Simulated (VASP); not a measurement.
# Sn (I4_1/amd) in VASP: notebook

Runs on Sn. Level: PBE. Tasks: single point.

All numbers are computed with VASP 6.6.1; they aren't measurements. Logs are shortened: lines on timing, memory, paths and dates and some standing lists are left out, and cuts for length are marked.

### Step 1. The cell of the first run

It takes space group I4_1/amd (No. 141, tetragonal). The conventional cell has a = 5.880 Å, b = 5.880 Å, c = 3.199 Å, α = 90.00°, β = 90.00°, γ = 90.00°. Sn (site symmetry -4m2) has 10 Sn at 3.05 to 3.79 Å within 4.0 Å.

### Step 2. Single point, PBE

INCAR

```
SYSTEM = Sn
ALGO = Fast
EDIFF = 1E-6
ENCUT = 520
GGA = PE
ISIF = 2
ISMEAR = 0
LASPH = .True.
LCHARG = .False.
LREAL = .False.
LWAVE = .False.
NBANDS = 21
NELM = 80
PREC = Accurate
SIGMA = 0.011
```

KPOINTS

```
k-points
0
Gamma
  9 9 9
  0 0 0
```

POSCAR

```
Sn
1.0
   -2.9401404553      2.9401404553      1.5993019889
    2.9401404553     -2.9401404553      1.5993019889
    2.9401404553      2.9401404553     -1.5993019889
Sn
2
Direct
    0.0000000000      0.0000000000      0.0000000000
    0.7500000000      0.2500000000      0.5000000000
```

Potentials or basis: VASP PAW PBE potentials, release 64 (Sn_d).

Launch:

```
cat potpaw_PBE.64/Sn_d/POTCAR > POTCAR
mpirun -np 1 vasp_std > vasp.out
```

OUTCAR:

```text
SYSTEM = Sn
   EDIFF = 1E-6
   ENCUT = 520
   GGA = PE
   ISIF = 2
   ISMEAR = 0
   LASPH = .True.
   LREAL = .False.
   NELM = 80
   PREC = Accurate

 ion  position               nearest neighbor table
   1  0.000  0.000  0.000-   2 3.05   2 3.05   2 3.05   2 3.05
   2  0.750  0.250  0.500-   1 3.05   1 3.05   1 3.05   1 3.05

  LATTYP: Found a body centered tetragonal cell.
 ALAT       =     5.8802809106
 C/A-ratio  =     0.5439542815

  Lattice vectors:

 A1 = (  -2.9401404553,   2.9401404553,   1.5993019889)
 A2 = (   2.9401404553,  -2.9401404553,   1.5993019889)
 A3 = (   2.9401404553,   2.9401404553,  -1.5993019889)

Analysis of symmetry for initial positions (statically):
=====================================================================
 Subroutine PRICEL returns:
 Original cell was already a primitive cell.

 Routine SETGRP: Setting up the symmetry group for a
 body centered tetragonal supercell.

 Subroutine GETGRP returns: Found 16 space group operations
 (whereof  8 operations were pure point group operations)
 out of a pool of 16 trial point group operations.

The static configuration has the point symmetry D_2d.
 The point group associated with its full space group is D_4h.

Analysis of symmetry for dynamics (positions and initial velocities):
=====================================================================
 Subroutine PRICEL returns:
 Original cell was already a primitive cell.

 Routine SETGRP: Setting up the symmetry group for a
 body centered tetragonal supercell.

 Subroutine GETGRP returns: Found 16 space group operations
 (whereof  8 operations were pure point group operations)
 out of a pool of 16 trial point group operations.

The dynamic configuration has the point symmetry D_2d.
 The point group associated with its full space group is D_4h.

 Subroutine INISYM returns: Found 16 space group operations
 (whereof  8 operations are pure point group operations),
 and found     1 'primitive' translations

----------------------------------------------------------------------------------------

                                     Primitive cell

  volume of cell :      55.3002

  direct lattice vectors                    reciprocal lattice vectors
    -2.940140455  2.940140455  1.599301989     0.000000000  0.170059903  0.312636390
     2.940140455 -2.940140455  1.599301989     0.170059903  0.000000000  0.312636390
     2.940140455  2.940140455 -1.599301989     0.170059903  0.170059903  0.000000000

  length of vectors
[... 75 lines left out ...]
   ICHARG =      2    charge: 1-file 2-atom 10-const
   ISPIN  =      1    spin polarized calculation?
   LNONCOLLINEAR =      F non collinear calculations
   LSORBIT =      F    spin-orbit coupling
   LASPH  =      T    aspherical Exc in radial PAW
   ENCUT  =  520.0 eV  38.22 Ry    6.18 a.u.   8.28  8.28  8.28*2*pi/ulx,y,z
   NELM   =     80;   NELMIN=  2; NELMDL= -5     # of ELM steps
   EDIFF  = 0.1E-05   stopping-criterion for ELM
   LREAL  =      F    real-space projection
   EDIFFG = 0.1E-04   stopping-criterion for IOM
   NSW    =      0    number of steps for IOM
   IBRION =     -1    ionic relax: 0-MD 1-quasi-New 2-CG
   NFREE  =      0    steps in history (QN), initial steepest desc. (CG)
   ISIF   =      2    stress and relaxation
   ISYM   =      2    0-nonsym 1-usesym 2-fastsym
   POTIM  = 0.5000    time-step for ionic-motion
   TEBEG  =    0.0;   TEEND  =   0.0 temperature during run
   PSTRESS=    0.0 pullay stress
   NELECT =      28.0000    total number of electrons
   NUPDOWN=      -1.0000    fix difference up-down
   EMIN   =  10.00;   EMAX   =-10.00  energy-range for DOS
   EFERMI =   0.00;   METHOD = LEGACY
   ISMEAR =     0;   SIGMA  =   0.01  broadening in eV -4-tet -1-fermi 0-gaus
   EFERMI_NEDOS =   21; number of points for ismear=-14 and -15
   IALGO  =     68    algorithm
   IMIX   =      4    mixing-type and parameters
     AMIX     =   0.40;   BMIX     =  1.00
     AMIX_MAG =   1.60;   BMIX_MAG =  1.00
  volume/ion in A,a.u.               =      27.65       186.59
  Fermi-wavevector in a.u.,A,eV,Ry     =   1.304824  2.465760 23.164816  1.702566
  Thomas-Fermi vector in A             =   2.435734
   LORBIT       =      0    0 simple, 1 ext, 2 COOP (PROOUT), +10 PAW based schemes
   GGA     = PE    functional components
   LHFCALC =     F    Hartree Fock is set to
   AEXX    =    0.0000 exact exchange contribution
   IVDW    =     0    specifies the selected vdW correction
   LEPSILON=     F    determine dielectric tensor
   LRPA    =     F    only Hartree local field effects (RPA)
 non-spin polarized calculation
 RMM-DIIS sequential band-by-band and
 Gauss-broadening in eV      SIGMA  =   0.01
  energy-cutoff  :      520.00
  volume of cell :       55.30
 maximum number of plane-waves:      1507
 NGX is ok and might be reduce to    36

 number of electron      27.9999989 magnetization

 Free energy of the ion-electron system (eV)
  ---------------------------------------------------
  ext. energy  EPLUGINS =         0.00000000
  ---------------------------------------------------
  free energy    TOTEN  =        -7.59699151 eV

  energy without entropy =       -7.59688034  energy(sigma->0) =       -7.59693593

 E-fermi :   7.7527     XC(G=0): -10.2171

 val. band max:        7.7391381897   @ k =   0.4444   0.3333   0.0000
 cond. band min:       7.7581077926   @ k =  -0.2222  -0.2222   0.1111
 fundamental gap:      0.0189696029
 Fermi energy:         7.7526580023

 k-point     1 :       0.0000    0.0000    0.0000
  band No.  band energies     occupation
      1     -13.8835      2.00000
      2     -13.8072      2.00000
      3     -13.7632      2.00000
      4     -13.7547      2.00000
      5     -13.6128      2.00000
      6     -13.6127      2.00000
[... 565 lines left out ...]
     20      18.4368      0.00000
     21      18.9039      0.00000

 [... further k-points ...]
[... 5 lines left out ...]
  --------------------------------------------------------------------------------------
  -------------------------------------------------------------------------------------
  Total        0.5217120      0.5217120      0.3762883      0.0000000      0.0000000      0.0000000
  in kB       15.1152294     15.1152294     10.9019625      0.0000000      0.0000000      0.0000000
  external PRESSURE =      13.7108071 kB  Pullay stress =       0.0000000 kB

 VOLUME and BASIS-vectors are now :
 -----------------------------------------------------------------------------
  energy-cutoff  :      520.00
  volume of cell :       55.30
      direct lattice vectors                 reciprocal lattice vectors
    -2.940140455  2.940140455  1.599301989     0.000000000  0.170059903  0.312636390
     2.940140455 -2.940140455  1.599301989     0.170059903  0.000000000  0.312636390
     2.940140455  2.940140455 -1.599301989     0.170059903  0.170059903  0.000000000

 POSITION                                       TOTAL-FORCE (eV/Angst)
 -----------------------------------------------------------------------------------
      0.00000      0.00000      0.00000         0.000000     -0.000000      0.000000
      0.00000      2.94014      0.79965        -0.000000      0.000000     -0.000000
 -----------------------------------------------------------------------------------
    total drift:                               -0.000000      0.000000     -0.000000

  FREE ENERGIE OF THE ION-ELECTRON SYSTEM (eV)
  ---------------------------------------------------
  free  energy   TOTEN  =        -7.5969915112 eV

  energy  without entropy=       -7.5968803393  energy(sigma->0) =       -7.59693593
```

Run time: 37 s. Hardware: 1 thread of Intel Xeon 6975P-C (Granite Rapids), shared host; peak memory 0.24 GiB.

What came out:

```
Free energy            : -7.5970 eV
Pressure               : 1.4 GPa
Band gap on the k mesh : zero (bands 14 and 15 overlap by 3.97 eV)
```

Levels at points of the mesh, in eV from the Fermi level:
| k point | band 11 | band 12 | band 13 | band 14 | band 15 | band 16 | band 17 | band 18 |
| --- | --- | --- | --- | --- | --- | --- | --- | --- |
| (0.00, 0.00, 0.00) | -11.00 | -3.71 | -1.94 | -1.94 | 2.99 | 6.12 | 6.12 | 6.74 |

Caveat: spin-orbit coupling is left out, which moves the levels of the heavy elements.

### Step 3. Single point, PBE

This run uses another cell than the first one, of 28.43 Å³/atom.

INCAR

```
PREC = Accurate
ENCUT = 520
EDIFF = 1E-6
ISMEAR = -1
SIGMA = 0.05
LREAL = F
LASPH = T
NELM = 100
ALGO = Normal
ISIF = 2
LWAVE = F
LCHARG = T
GGA = PE
LELF = T
LVHAR = T
NBANDS = 21
```

KPOINTS

```
regular mesh
0
Gamma
  9 9 9
```

POSCAR

```
Sn
1.0
   -2.9717790644      2.9717790644      1.6096939959
    2.9717790644     -2.9717790644      1.6096939959
    2.9717790644      2.9717790644     -1.6096939959
Sn
2
Direct
    0.0000000000      0.0000000000      0.0000000000
    0.7500000000      0.2500000000      0.5000000000
```

Potentials or basis: VASP PAW PBE potentials, release 64 (Sn_d).

Launch:

```
cat potpaw_PBE.64/Sn_d/POTCAR > POTCAR
mpirun -np 1 vasp_std > vasp.out
```

OUTCAR:

```text
PREC = Accurate
   ENCUT = 520
   EDIFF = 1E-6
   ISMEAR = -1
   LREAL = F
   LASPH = T
   NELM = 100
   ISIF = 2
   GGA = PE

 ion  position               nearest neighbor table
   1  0.000  0.000  0.000-   2 3.08   2 3.08   2 3.08   2 3.08
   2  0.750  0.250  0.500-   1 3.08   1 3.08   1 3.08   1 3.08

  LATTYP: Found a body centered tetragonal cell.
 ALAT       =     5.9435581288
 C/A-ratio  =     0.5416600498

  Lattice vectors:

 A1 = (  -2.9717790644,   2.9717790644,   1.6096939959)
 A2 = (   2.9717790644,  -2.9717790644,   1.6096939959)
 A3 = (   2.9717790644,   2.9717790644,  -1.6096939959)

Analysis of symmetry for initial positions (statically):
=====================================================================
 Subroutine PRICEL returns:
 Original cell was already a primitive cell.

 Routine SETGRP: Setting up the symmetry group for a
 body centered tetragonal supercell.

 Subroutine GETGRP returns: Found 16 space group operations
 (whereof  8 operations were pure point group operations)
 out of a pool of 16 trial point group operations.

The static configuration has the point symmetry D_2d.
[... 153 lines left out ...]
 number of electron      27.9999992 magnetization

 Free energy of the ion-electron system (eV)
  ---------------------------------------------------
  ext. energy  EPLUGINS =         0.00000000
  ---------------------------------------------------
  free energy    TOTEN  =        -7.60806207 eV

  energy without entropy =       -7.60055740  energy(sigma->0) =       -7.60430974

 E-fermi :   7.4211     XC(G=0): -10.0876

 val. band max:        7.4135501185   @ k =   0.4444   0.3333   0.0000
 cond. band min:       7.4699590391   @ k =   0.4444   0.4444   0.0000
 fundamental gap:      0.0564089206
 Fermi energy:         7.4211272304

 k-point     1 :       0.0000    0.0000    0.0000
  band No.  band energies     occupation
      1     -14.1806      2.00000
      2     -14.1165      2.00000
      3     -14.0690      2.00000
      4     -14.0673      2.00000
      5     -13.9332      2.00000
      6     -13.9332      2.00000
[... 565 lines left out ...]
     20      17.9291      0.00000
     21      18.4437      0.00000

 [... further k-points ...]
[... 5 lines left out ...]
  --------------------------------------------------------------------------------------
  -------------------------------------------------------------------------------------
  Total       -0.0268205     -0.0268205     -0.0271854      0.0000000      0.0000000      0.0000000
  in kB       -0.7556853     -0.7556853     -0.7659655      0.0000000      0.0000000      0.0000000
  external PRESSURE =      -0.7591120 kB  Pullay stress =       0.0000000 kB

 VOLUME and BASIS-vectors are now :
 -----------------------------------------------------------------------------
  energy-cutoff  :      520.00
  volume of cell :       56.86
      direct lattice vectors                 reciprocal lattice vectors
    -2.971779064  2.971779064  1.609693996     0.000000000  0.168249385  0.310618044
     2.971779064 -2.971779064  1.609693996     0.168249385  0.000000000  0.310618044
     2.971779064  2.971779064 -1.609693996     0.168249385  0.168249385  0.000000000

 POSITION                                       TOTAL-FORCE (eV/Angst)
 -----------------------------------------------------------------------------------
      0.00000      0.00000      0.00000         0.000000     -0.000000     -0.000000
     -0.00000      2.97178      0.80485        -0.000000      0.000000      0.000000
 -----------------------------------------------------------------------------------
    total drift:                               -0.000000      0.000000     -0.000000

  FREE ENERGIE OF THE ION-ELECTRON SYSTEM (eV)
  ---------------------------------------------------
  free  energy   TOTEN  =        -7.6080620734 eV

  energy  without entropy=       -7.6005573977  energy(sigma->0) =       -7.60430974
```

OSZICAR:

```text
N       E                     dE             d eps       ncg     rms          rms(c)
DAV:   1     0.222210984568E+03    0.22221E+03   -0.14376E+04  3211   0.203E+03
DAV:   2     0.155216425260E+02   -0.20669E+03   -0.20241E+03  3160   0.452E+02
DAV:   3    -0.687789306134E+01   -0.22400E+02   -0.22230E+02  3678   0.135E+02
DAV:   4    -0.759482134004E+01   -0.71693E+00   -0.71627E+00  3585   0.267E+01
DAV:   5    -0.762441677168E+01   -0.29595E-01   -0.29595E-01  4501   0.508E+00    0.219E+00
DAV:   6    -0.761077106781E+01    0.13646E-01   -0.31027E-02  4271   0.241E+00    0.122E+00
DAV:   7    -0.760806148380E+01    0.27096E-02   -0.17801E-02  4275   0.183E+00    0.161E-01
DAV:   8    -0.760805471462E+01    0.67692E-05   -0.19161E-03  3838   0.570E-01    0.371E-02
DAV:   9    -0.760806263234E+01   -0.79177E-05   -0.60945E-05  4293   0.706E-02    0.113E-02
DAV:  10    -0.760806207340E+01    0.55894E-06   -0.68513E-06  3837   0.343E-02
   1 F= -.76080621E+01 E0= -.76043097E+01  d E =-.750468E-02
```

Wall time 28 s (1 thread of Intel Xeon 6975P-C (Granite Rapids), shared host); peak memory 0.23 GiB.

What came out:

```yaml
Free_energy: -7.6081 eV
Pressure: -0.1 GPa
Band_gap_on_the_k_mesh: zero (bands 14 and 15 overlap by 3.81 eV)
```

Levels at points of the mesh, in eV from the Fermi level:
```csv
k point,band 12,band 13,band 14,band 15,band 16,band 17
"(0.00, 0.00, 0.00)",-3.83,-1.88,-1.88,3.02,5.94,5.94
```

Caveat: spin-orbit coupling is left out, which moves the levels of the heavy elements.

The gap in the log of VASP goes by the Fermi energy; the results here count the filled bands.